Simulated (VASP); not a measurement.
A run of VASP 6.6.1:

INCAR

```
SYSTEM = Cr
PREC = Accurate
ENCUT = 500
EDIFF = 1E-6
ISMEAR = -1
SIGMA = 0.05
LREAL = .False.
LASPH = .True.
NELM = 200
ALGO = Normal
ISIF = 2
LWAVE = .False.
LCHARG = .False.
ISPIN = 2
MAGMOM = 1.41 -1.41
LORBIT = 11
LMAXMIX = 4
GGA = RP
NBANDS = 23
GGA_COMPAT = .False.
```

File KPOINTS:

```
regular mesh
0
Gamma
  18 18 18
  0 0 0
```

File POSCAR:

```
Cr
1.0
    2.9038453207      0.0000000000      0.0000000000
    0.0000000000      2.9038453207      0.0000000000
    0.0000000000      0.0000000000      2.9038453207
Cr
2
Direct
    0.0000000000      0.0000000000      0.0000000000
    0.5000000000      0.5000000000      0.5000000000
```

Potentials or basis: VASP PAW PBE potentials, release 64 (Cr_pv).

The run is started by

```sh
$ cat potpaw_PBE.64/Cr_pv/POTCAR > POTCAR
$ mpirun -np 1 vasp_std > vasp.out
```

Hardware: 1 thread of Oxide Virtual Turin-like Processor, on a shared host.

Task: How long does it take, and how much memory?

Result: Run time: 3.5 min on 1 thread of Oxide Virtual Turin-like Processor (shared host), peak memory 0.24 GiB. Counts: scf iterations 16, k points 220.
